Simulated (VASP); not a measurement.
# AlCo (rocksalt type): single point with PBE

Crystal: AlCo (rocksalt type).

```xyz
2
Lattice="0.0000 2.3960 2.3960 2.3960 0.0000 2.3960 2.3960 2.3960 0.0000" Properties=species:S:1:pos:R:3 pbc="T T T"
Co    0.0000    0.0000    0.0000
Al    2.3960    2.3960    2.3960
```

* Program: VASP 6.6.1
* Task: single point
* Functional: PBE
* Potentials or basis: VASP PAW PBE potentials, release 64 (Co, Al)
* Cutoff: 520 eV
* k mesh: 14 × 14 × 14
* Occupations: fermi-dirac, width 0.1 eV
* Spin: no spin polarisation
* Dipole correction: no
* Further INCAR settings: ALGO = Normal; EDIFF = 1e-06; NBANDS = 13

| Item | Value |
| --- | --- |
| Pressure | -0.1 GPa |
| Band gap on the k mesh | zero (bands 6 and 7 overlap by 0.19 eV) |

Levels at points of the mesh, in eV from the Fermi level:
| k point | band 4 | band 5 | band 6 | band 7 | band 8 | band 9 |
| --- | --- | --- | --- | --- | --- | --- |
| (0.00, 0.00, 0.00) | -1.41 | -1.27 | -1.27 | 7.27 | 7.27 | 7.27 |
| (0.50, 0.00, 0.00) | -1.91 | -0.54 | -0.54 | 0.16 | 7.21 | 7.21 |
| (0.50, 0.50, 0.00) | -0.88 | -0.34 | -0.34 | 0.67 | 2.07 | 2.07 |

Run time: 48 s on 1 thread of Intel Xeon 8259CL, with other jobs on the host, peak memory 0.18 GiB.

Caveat: the run has no spin polarisation. Spin polarisation is off, so any magnetic state and its effect on volume and gap are missing.
